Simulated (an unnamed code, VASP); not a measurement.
## Sn5Ge9C6 in VASP and in the unnamed code

```
C Ge Sn
1.0
     3.34949    3.20847    4.89696
    -2.91592   -2.96745    4.58255
     8.43076   -5.01595    2.58812
C Ge Sn
6 9 5
Direct
  0.73889 0.83537 0.86854
  0.69586 0.10467 0.42380
  0.55870 0.50977 0.99248
  0.92737 0.92207 0.82069
  0.57100 0.73651 0.95229
  0.69926 0.33791 0.40445
  0.13500 0.98987 0.62227
  0.95008 0.01594 0.00683
  0.43167 0.49576 0.37927
  0.72943 0.52917 0.56476
  0.91329 0.50493 0.23901
  0.53841 0.95866 0.61257
  0.09194 0.39873 0.57681
  0.83543 0.40703 0.02139
  0.33471 0.39379 0.16855
  0.14786 0.55078 0.80149
  0.30482 0.98311 0.07783
  0.52430 0.30508 0.81574
  0.61449 0.90221 0.26476
  0.00914 0.88190 0.38636
```

Alike in both runs: functional PBE; k mesh 3 × 4 × 2; occupations gaussian, width 0.1 eV; no spin polarisation.

The unnamed code relaxed the structure, and its values are those at the end. VASP's run is a single point on that final structure, the one shown.

|  | VASP | unnamed code |
| --- | --- | --- |
| version | VASP 6.6.1 | unnamed code |
| potentials or method | VASP PAW PBE potentials, release 64 (C, Ge_d, Sn_d) | scalar-relativistic, plane waves, PAW |
| plane-wave cutoff (eV) | 600 | 420 |
| valence electrons in the cell | 220 | 220 |

```tsv
	VASP	unnamed code	unnamed code less VASP
gap on the k mesh at the Fermi level (eV)	none	none	-
pressure (GPa)	0.0	0.0	+0.05
rms of the force components (eV/Å)	0.017	0.013	-0.0041
```

A gap of «none» marks a metal or a gap that the smearing closes.

Cost of the runs:

- unnamed code: 137 s of wall time on 4 threads of an Intel Xeon Platinum 8259CL (Skylake/Cascade Lake), started by `dft run input.yaml --threads 4 --pin off --max-ram 9216MiB --backend cpu --events-out ev --progress --plain --runs-dir out`.

Each run was timed once on a host shared with other jobs, which can slow it. The unnamed code's time covers its whole relaxation, of 7 steps. The unnamed code was a development build. These times show the scale of the cost.
